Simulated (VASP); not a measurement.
# Te2Mo in VASP: single point with PBEsol+D3(BJ)

Aim: the single point of Te2Mo with PBEsol+D3(BJ).

Everything below comes from runs of VASP 6.6.1. Logs are shortened: lines on timing, memory, paths and dates and some standing lists are left out, and cuts for length are marked.

## (1) The cell of the first run

The cell holds a slab with vacuum, 3 atoms: a = 3.394 Å, b = 3.394 Å, c = 25.300 Å, α = 90.00°, β = 90.00°, γ = 120.00°.

## (2) Single point, PBEsol+D3(BJ)

Input file INCAR:

```
PREC = Accurate
ENCUT = 400
EDIFF = 1E-6
ISMEAR = 0
SIGMA = 0.04
LREAL = F
LASPH = T
NELM = 120
ALGO = Normal
ISIF = 2
LWAVE = F
LCHARG = F
LDIPOL = T
IDIPOL = 3
DIPOL = 0.5 0.5 0.370
GGA = PS
IVDW = 12
NBANDS = 20
GGA_COMPAT = F
NELMDL = -8
```

Input file KPOINTS:

```
regular mesh
0
Gamma
  12 12 1
```

Input file POSCAR:

```
Te2Mo
1.0
    3.3942094410      0.0000000000      0.0000000000
   -1.6971047205      2.9394716017      0.0000000000
    0.0000000000      0.0000000000     25.3000000000
Te Mo
2 1
Direct
    0.6666666667      0.3333333333      0.2976415105
    0.6666666667      0.3333333333      0.4425984309
    0.3333333333      0.6666666667      0.3700720306
```

Potentials or basis: VASP PAW PBE potentials, release 64 (Te, Mo_sv).

The run is started by

```
cat potpaw_PBE.64/Te/POTCAR potpaw_PBE.64/Mo_sv/POTCAR > POTCAR
mpirun -np 1 vasp_std > vasp.out
```

OUTCAR:

```text
PREC = Accurate
   ENCUT = 400
   EDIFF = 1E-6
   ISMEAR = 0
   LREAL = F
   LASPH = T
   NELM = 120
   ISIF = 2
   GGA = PS
   IVDW = 12
   NELMDL = -8
 IVDW          = 12

 ion  position               nearest neighbor table
   1  0.667  0.333  0.298-   3 2.68   3 2.68   3 2.68   2 3.67
   2  0.667  0.333  0.443-   3 2.68   3 2.68   3 2.68   1 3.67
   3  0.333  0.667  0.370-   1 2.68   1 2.68   1 2.68   2 2.68   2 2.68   2 2.68

  LATTYP: Found a hexagonal cell.
 ALAT       =     3.3942094410
 C/A-ratio  =     7.4538712003

  Lattice vectors:

 A1 = (   3.3942094410,   0.0000000000,   0.0000000000)
 A2 = (  -1.6971047205,   2.9394716017,   0.0000000000)
 A3 = (   0.0000000000,   0.0000000000,  25.3000000000)

Analysis of symmetry for initial positions (statically):
=====================================================================
 Subroutine PRICEL returns:
 Original cell was already a primitive cell.

 Routine SETGRP: Setting up the symmetry group for a
 hexagonal supercell.

 Subroutine GETGRP returns: Found  6 space group operations
 (whereof  6 operations were pure point group operations)
 out of a pool of 24 trial point group operations.

The static configuration has the point symmetry C_3v.

Analysis of symmetry for dynamics (positions and initial velocities):
=====================================================================
 Subroutine PRICEL returns:
 Original cell was already a primitive cell.

 Routine SETGRP: Setting up the symmetry group for a
 hexagonal supercell.

 Subroutine GETGRP returns: Found  6 space group operations
 (whereof  6 operations were pure point group operations)
 out of a pool of 24 trial point group operations.

The dynamic configuration has the point symmetry C_3v.

 Subroutine INISYM returns: Found  6 space group operations
 (whereof  6 operations are pure point group operations),
 and found     1 'primitive' translations

----------------------------------------------------------------------------------------

                                     Primitive cell

  volume of cell :     252.4227

  direct lattice vectors                    reciprocal lattice vectors
     3.394209441  0.000000000  0.000000000     0.294619415  0.170098599  0.000000000
    -1.697104721  2.939471602  0.000000000     0.000000000  0.340197197  0.000000000
     0.000000000  0.000000000 25.300000000     0.000000000  0.000000000  0.039525692

  length of vectors
     3.394209441  3.394209441 25.300000000     0.340197197  0.340197197  0.039525692

  position of ions in fractional coordinates (direct lattice)
     0.666666667  0.333333333  0.297641511
     0.666666667  0.333333333  0.442598431
     0.333333333  0.666666667  0.370072031

  ion indices of the primitive-cell ions
   primitive index   ion index
                 1           1
                 2           2
                 3           3

----------------------------------------------------------------------------------------

 KPOINTS: regular mesh

Automatic generation of k-mesh.
 Grid dimensions read from file:
 generate k-points for:   12   12    1

 Generating k-lattice:

  Cartesian coordinates                     Fractional coordinates (reciprocal lattice)
     0.024551618  0.014174883  0.000000000     0.083333333  0.000000000  0.000000000
     0.000000000  0.028349766  0.000000000     0.000000000  0.083333333  0.000000000
     0.000000000  0.000000000  0.039525692     0.000000000  0.000000000  1.000000000

  Length of vectors
     0.028349766  0.028349766  0.039525692

  Shift w.r.t. Gamma in fractional coordinates (k-lattice)
     0.000000000  0.000000000  0.000000000

 Subroutine IBZKPT returns following result:
 ===========================================

 Found     19 irreducible k-points:

 Following reciprocal coordinates:
            Coordinates               Weight
  0.000000  0.000000  0.000000      1.000000
  0.083333  0.000000  0.000000      6.000000
  0.166667  0.000000  0.000000      6.000000
  0.250000  0.000000  0.000000      6.000000
  0.333333  0.000000  0.000000      6.000000
  0.416667 -0.000000  0.000000      6.000000
[... 11 lines left out ...]
  0.333333  0.250000  0.000000     12.000000
  0.333333  0.333333  0.000000      2.000000
   k-points           NKPTS =     19   k-points in BZ     NKDIM =     19   number of bands    NBANDS=     20
   number of dos      NEDOS =    301   number of ions     NIONS =      3
   total plane-waves  NPLWV =  96768
   dimension x,y,z NGX =    24 NGY =   24 NGZ =  168
   dimension x,y,z NGXF=    48 NGYF=   48 NGZF=  336
   ions per type =               2   1
   NGX,Y,Z   is equivalent  to a cutoff of  11.76, 11.76, 11.04 a.u.
   NGXF,Y,Z  is equivalent  to a cutoff of  23.51, 23.51, 22.08 a.u.
 SYSTEM =  unknown system
   PREC   = accura    normal or accurate (medium, high low for compatibility)
   ISTART =      0    job   : 0-new  1-cont  2-samecut
   ICHARG =      2    charge: 1-file 2-atom 10-const
   ISPIN  =      1    spin polarized calculation?
   LNONCOLLINEAR =      F non collinear calculations
   LSORBIT =      F    spin-orbit coupling
   LASPH  =      T    aspherical Exc in radial PAW
   ENCUT  =  400.0 eV  29.40 Ry    5.42 a.u.   5.54  5.54 41.26*2*pi/ulx,y,z
   NELM   =    120;   NELMIN=  2; NELMDL= -8     # of ELM steps
   EDIFF  = 0.1E-05   stopping-criterion for ELM
   LREAL  =      F    real-space projection
   EDIFFG = 0.1E-04   stopping-criterion for IOM
   NSW    =      0    number of steps for IOM
   IBRION =     -1    ionic relax: 0-MD 1-quasi-New 2-CG
   NFREE  =      0    steps in history (QN), initial steepest desc. (CG)
   ISIF   =      2    stress and relaxation
   ISYM   =      2    0-nonsym 1-usesym 2-fastsym
   POTIM  = 0.5000    time-step for ionic-motion
   TEBEG  =    0.0;   TEEND  =   0.0 temperature during run
   PSTRESS=    0.0 pullay stress
   NELECT =      26.0000    total number of electrons
   NUPDOWN=      -1.0000    fix difference up-down
   EMIN   =  10.00;   EMAX   =-10.00  energy-range for DOS
   EFERMI =   0.00;   METHOD = LEGACY
   ISMEAR =     0;   SIGMA  =   0.04  broadening in eV -4-tet -1-fermi 0-gaus
   EFERMI_NEDOS =   21; number of points for ismear=-14 and -15
   IALGO  =     38    algorithm
   IMIX   =      4    mixing-type and parameters
     AMIX     =   0.40;   BMIX     =  1.00
     AMIX_MAG =   1.60;   BMIX_MAG =  1.00
  volume/ion in A,a.u.               =      84.14       567.81
  Fermi-wavevector in a.u.,A,eV,Ry     =   0.767402  1.450180  8.012558  0.588906
  Thomas-Fermi vector in A             =   1.867951
   LORBIT       =      0    0 simple, 1 ext, 2 COOP (PROOUT), +10 PAW based schemes
   GGA     = PS    functional components
   LHFCALC =     F    Hartree Fock is set to
   AEXX    =    0.0000 exact exchange contribution
   IVDW    =    12    specifies the selected vdW correction
   LEPSILON=     F    determine dielectric tensor
   LRPA    =     F    only Hartree local field effects (RPA)
 non-spin polarized calculation
 Gauss-broadening in eV      SIGMA  =   0.04
  energy-cutoff  :      400.00
  volume of cell :      252.42
 maximum number of plane-waves:      4691
 NGX is ok and might be reduce to    24
   NGX = 11   NGY = 11   NGZ = 83

 dipolmoment           0.000000      0.000000      0.000005 electrons x Angstroem

 number of electron      25.9999997 magnetization

 dipolmoment           0.000000      0.000000     -0.000183 electrons x Angstroem

 Free energy of the ion-electron system (eV)
  ---------------------------------------------------
  ext. energy  EPLUGINS =         0.00000000
  ---------------------------------------------------
  free energy    TOTEN  =       -19.55097485 eV

  energy without entropy =      -19.55097485  energy(sigma->0) =      -19.55097485

 E-fermi :  -0.7570     XC(G=0):  -3.4690

 val. band max:       -1.0113280709   @ k =   0.5000   0.0000   0.0000
 cond. band min:       0.1446016266   @ k =   0.2500   0.1667   0.0000
 fundamental gap:      1.1559296975
 Fermi energy:        -0.7570276226

 k-point     1 :       0.0000    0.0000    0.0000
  band No.  band energies     occupation
      1     -61.5202      2.00000
      2     -35.8023      2.00000
      3     -35.5540      2.00000
      4     -35.5540      2.00000
      5     -14.1865      2.00000
      6     -13.2590      2.00000
[... 12 lines left out ...]
     19       3.3868      0.00000
     20       3.9306      0.00000

 k-point     2 :       0.0833    0.0000    0.0000
  band No.  band energies     occupation
      1     -61.5191      2.00000
      2     -35.7993      2.00000
      3     -35.5670      2.00000
      4     -35.5569      2.00000
      5     -14.0741      2.00000
      6     -13.1782      2.00000
[... 12 lines left out ...]
     19       3.5163      0.00000
     20       4.0580      0.00000

 k-point     3 :       0.1667    0.0000    0.0000
  band No.  band energies     occupation
      1     -61.5162      2.00000
      2     -35.7914      2.00000
      3     -35.6025      2.00000
      4     -35.5651      2.00000
      5     -13.7455      2.00000
      6     -12.9421      2.00000
[... 12 lines left out ...]
     19       3.8912      0.00000
     20       4.4105      0.00000

 k-point     4 :       0.2500    0.0000    0.0000
  band No.  band energies     occupation
      1     -61.5121      2.00000
      2     -35.7806      2.00000
      3     -35.6507      2.00000
      4     -35.5763      2.00000
      5     -13.2299      2.00000
      6     -12.5735      2.00000
[... 314 lines left out ...]
 k-point    18 :       0.3333    0.2500    0.0000
  band No.  band energies     occupation
      1     -61.5024      2.00000
      2     -35.7550      2.00000
      3     -35.7129      2.00000
      4     -35.6542      2.00000
      5     -11.4360      2.00000
      6     -11.3255      2.00000
[... 12 lines left out ...]
     19       5.0656      0.00000
     20       6.0606      0.00000

 k-point    19 :       0.3333    0.3333    0.0000
  band No.  band energies     occupation
      1     -61.5019      2.00000
      2     -35.7536      2.00000
      3     -35.6985      2.00000
      4     -35.6767      2.00000
      5     -11.3021      2.00000
      6     -11.2298      2.00000
[... 12 lines left out ...]
     19       4.2887      0.00000
     20       6.2265      0.00000

------------------------ aborting loop because EDIFF is reached ----------------------------------------

 vacuum level on the upper side and lower side of the slab       (xc-potential included)        -0.010        -0.006

 Edisp (eV)   -1.11020

 E8    (eV) :    -0.7856

  FORCE on cell =-STRESS in cart. coord.  units (eV):
  Direction    XX          YY          ZZ          XY          YZ          ZX
  --------------------------------------------------------------------------------------
  -------------------------------------------------------------------------------------
  Total       1.14508     1.14508     0.13238     0.00000     0.00000     0.00000
  in kB       7.26803     7.26803     0.84027     0.00000     0.00000     0.00000
  external pressure =        5.13 kB  Pullay stress =        0.00 kB

 VOLUME and BASIS-vectors are now :
 -----------------------------------------------------------------------------
  energy-cutoff  :      400.00
  volume of cell :      252.42
      direct lattice vectors                 reciprocal lattice vectors
     3.394209441  0.000000000  0.000000000     0.294619415  0.170098599  0.000000000
    -1.697104721  2.939471602  0.000000000     0.000000000  0.340197197  0.000000000
     0.000000000  0.000000000 25.300000000     0.000000000  0.000000000  0.039525692

 POSITION                                       TOTAL-FORCE (eV/Angst)
 -----------------------------------------------------------------------------------
      1.69710      0.97982      7.53033         0.000000     -0.000000     -0.079407
      1.69710      0.97982     11.19774         0.000000     -0.000000      0.051096
     -0.00000      1.95965      9.36282        -0.000000      0.000000      0.028311
 -----------------------------------------------------------------------------------
    total drift:                                0.000000     -0.000000     -0.000078

  FREE ENERGIE OF THE ION-ELECTRON SYSTEM (eV)
  ---------------------------------------------------
  free  energy   TOTEN  =       -20.6611709304 eV

  energy  without entropy=      -20.6611709304  energy(sigma->0) =      -20.66117093

 vacuum level on the upper side and lower side of the slab         3.767         3.771
```

Run time: 39 s. Hardware: 1 thread of Intel Xeon 8481C, shared host; peak memory 0.33 GiB.

Results:

- Free energy: -20.6612 eV
- Largest force: 0.079 eV/Å
- Band gap on the k mesh: 1.16 eV (least direct gap 1.46 eV)
- Dispersion energy per atom: -0.370 eV

Forces in eV/Å, atoms in the order of the input:
```
Te   0.000  0.000 -0.079
Te   0.000  0.000  0.051
Mo   0.000  0.000  0.028
```

Caveat: the PAW data sets were made with another functional, which shifts forces and pressure a little; spin-orbit coupling is left out, which moves the levels of the heavy elements.
